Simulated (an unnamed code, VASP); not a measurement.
**Two plane-wave programs on W2C**

INCAR

```
PREC = Accurate
ENCUT = 520
EDIFF = 1E-8
ISMEAR = -1
SIGMA = 0.05
LREAL = F
LASPH = T
NELM = 120
ALGO = Normal
ISIF = 2
LWAVE = F
LCHARG = F
GGA = PE
LEFG = T
ISYM = 0
NBANDS = 23
GGA_COMPAT = F
```

Contents of KPOINTS:

```
Automatic mesh
0
Gamma
  14 14 8
```

Contents of POSCAR:

```
W2C
1.0
    3.0700456420      0.0000000000      0.0000000000
   -1.5350228210      2.6587375167      0.0000000000
    0.0000000000      0.0000000000      4.6784280000
W C
2 1
Direct
    0.3333333333      0.6666666667      0.7463310000
    0.6666666667      0.3333333333      0.2536690000
    0.0000000000      0.0000000000      0.0000000000
```

Input for the unnamed code:

```yaml
crystal:
  lattice:
    - [3.070045642, 0.0, 0.0]
    - [-1.535022821, 2.6587375167, 0.0]
    - [0.0, 0.0, 4.678428]
  atoms:
    - { symbol: W, position: [0.3333333333, 0.6666666667, 0.746331] }
    - { symbol: W, position: [0.6666666667, 0.3333333333, 0.253669] }
    - { symbol: C, position: [0.0, 0.0, 0.0] }
  symmetry: { detect: false }
kpoints:
  mp_grid: { grid: [14, 14, 8] }
  band_path:
    path:
      - [0.0, 0.0, 0.0]
      - [0.5, 0.0, 0.0]
      - [0.3333333333, 0.3333333333, 0.0]
      - [0.0, 0.0, 0.0]
      - [0.0, 0.0, 0.5]
      - [0.5, 0.0, 0.5]
      - [0.3333333333, 0.3333333333, 0.5]
      - [0.0, 0.0, 0.5]
      - [0.5, 0.0, 0.5]
    npoints: 6
scf:
  occupations: { method: fermi_dirac, width: 0.05 }
hamiltonian:
  xc: pbe
  pseudopotentials: { kind: paw }
output:
  forces: true
  stress: true
  eigenvalues: true
  efg: { contact_densities: true }
  populations: true
basis:
  ecutrho_ratio: 9
```

Alike in both runs: task electric field gradients; functional PBE; k mesh 14 × 14 × 8; occupations fermi-dirac, width 0.05 eV; no spin polarisation.

|  | VASP | unnamed code |
| --- | --- | --- |
| version | VASP 6.6.1 | unnamed code |
| potentials or method | VASP PAW PBE potentials, release 64 (W_sv, C) | PAW with the unnamed code's default frozen-core files, scalar-relativistic |
| plane-wave cutoff (eV) | 520 | 420 |
| valence electrons in the cell | 32 | 32 |

The unnamed code gave:

| Property | Result |
| --- | --- |
| gap on the k mesh at the Fermi level (eV) | none |
| pressure (GPa) | -1.9 |
| traceless stress, the component that is largest in VASP (GPa) | 0.51 |
| rms of the force components (eV/Å) | 0.008 |

Question: Which values does VASP return?

Answer: gap on the k mesh at the Fermi level (eV): none; pressure (GPa): -1.1; traceless stress, the component that is largest in VASP (GPa): 0.48; rms of the force components (eV/Å): 0.017.

Atom by atom the forces differ by 0.025 eV/Å (rms over components). A gap of «none» marks a metal or a gap that the smearing closes. With one functional, cell and mesh, what is left measures potentials, basis and numerics.

Neither program's run includes spin-orbit coupling.

Run times:

- unnamed code: 49 s of wall time on 1 thread of an Arm Neoverse V2, started by `dft run input.yaml --threads 1 --pin off --max-ram 3072MiB --backend cpu --events-out ev --progress --plain --runs-dir out`.

Each time is that of a single run on a shared host, so it is rough. A time includes anything else that the run computed. The unnamed code was a development build. These times show the scale of the cost.
